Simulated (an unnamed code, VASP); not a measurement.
Tl3ICl2: VASP beside the unnamed code

```
CELL_PARAMETERS angstrom
4.60787 0.00000 0.00000
-2.30393 3.99053 0.00000
0.00000 0.00000 12.33279
ATOMIC_POSITIONS crystal
Tl 0.66667 0.33333 0.28898
Tl 0.66667 0.33333 0.66249
Tl 0.66667 0.33333 0.97645
I 0.33333 0.66667 0.47857
Cl 0.00000 0.00000 0.13426
Cl 0.33333 0.66667 0.82276
```

Alike in both runs: functional PBE; k mesh 3 × 3 × 1; occupations gaussian, width 0.15 eV; no spin polarisation.

The unnamed code relaxed the structure, and its values are those at the end. VASP's run is a single point on that final structure, the one shown.

```csv
,VASP,unnamed code
version,VASP 6.6.1,unnamed code
potentials or method,"VASP PAW PBE potentials, release 64 (Tl_d, I, Cl)","scalar-relativistic, plane waves, PAW"
plane-wave cutoff (eV),500,420
valence electrons in the cell,60,70
```

|  | VASP | unnamed code | unnamed code less VASP |
| --- | --- | --- | --- |
| gap on the k mesh at the Fermi level (eV) | 2.81 | 2.81 | -0.005 |
| least direct gap on the mesh (eV) | 2.81 | 2.81 | -0.005 |
| pressure (GPa) | 0.0 | 0.1 | +0.04 |
| rms of the force components (eV/Å) | 0.022 | 0.022 | -0.0001 |

VASP's potentials hold 60 valence electrons a cell and the unnamed code's 70, so a difference there can come from the potentials and not from the codes.

The k mesh is coarse, so the values compare programs but aren't converged. Neither program's run includes spin-orbit coupling.

Cost of the runs:

|  | VASP | unnamed code |
| --- | --- | --- |
| wall time | not given | 96 s |
| run on | 1 core | 1 thread |
| processor | Intel Xeon 8259CL | Intel Xeon at 2.5 GHz (Skylake/Cascade Lake) |
| launch command | `mpirun -np 1 vasp_std > vasp.out` | `dft run input.yaml --threads 1 --pin off --max-ram 2560MiB --backend cpu --events-out ev --progress --plain --runs-dir out` |

Each run was timed once on a shared host, so it is rough. The unnamed code's time covers its whole relaxation, of 9 steps. The unnamed code was a development build. These times show the scale of the cost.
